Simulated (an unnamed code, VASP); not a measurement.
# InSb3 in VASP and in the unnamed code

```
CELL_PARAMETERS angstrom
0.00000 3.66207 3.71700
3.66207 0.00000 3.71700
3.66207 3.66207 0.00000
ATOMIC_POSITIONS crystal
In 0.00000 0.00000 0.00000
Sb 0.25000 0.25000 0.25000
Sb 0.75000 0.75000 0.75000
Sb 0.50000 0.50000 0.50000
```

Change from the starting cell: strain +0.0150 x Voigt [0, 0, 1, 0, 0, 0], atoms carried along.

Alike in both runs: task single point; functional PBEsol; dispersion D3(BJ); k mesh 12 × 12 × 12; occupations gaussian, width 0.15 eV; no spin polarisation.

```csv
,VASP,unnamed code
version,VASP 6.6.1,unnamed code
potentials or method,"VASP PAW PBE potentials, release 64 (In_d, Sb)","scalar-relativistic, plane waves, PAW"
plane-wave cutoff (eV),520,420
valence electrons in the cell,28,58
```

|  | VASP | unnamed code | unnamed code less VASP |
| --- | --- | --- | --- |
| gap on the k mesh at the Fermi level (eV) | none | none | - |
| pressure (GPa) | -0.7 | -0.8 | -0.02 |
| traceless stress, the component that is largest in VASP (GPa) | -0.17 | -0.17 | 0.000 |

VASP's potentials were made for PBE, not for PBEsol. A gap of «none» marks a metal or a gap that the smearing closes. VASP's potentials hold 28 valence electrons a cell and the unnamed code's 58, so a difference there can come from the potentials and not from the codes.

Spin-orbit coupling is off throughout.

Cost of the runs:

- unnamed code: 9.8 s of wall time on 1 thread of an AMD EPYC 9R45 (Zen 5), started by `dft run input.yaml --threads 1 --pin off --max-ram 2560MiB --backend cpu --events-out ev --progress --plain --runs-dir out`.

Each time is that of a single run on a host shared with other jobs, which can slow it. A run may also have computed things that aren't shown. The unnamed code was a development build.
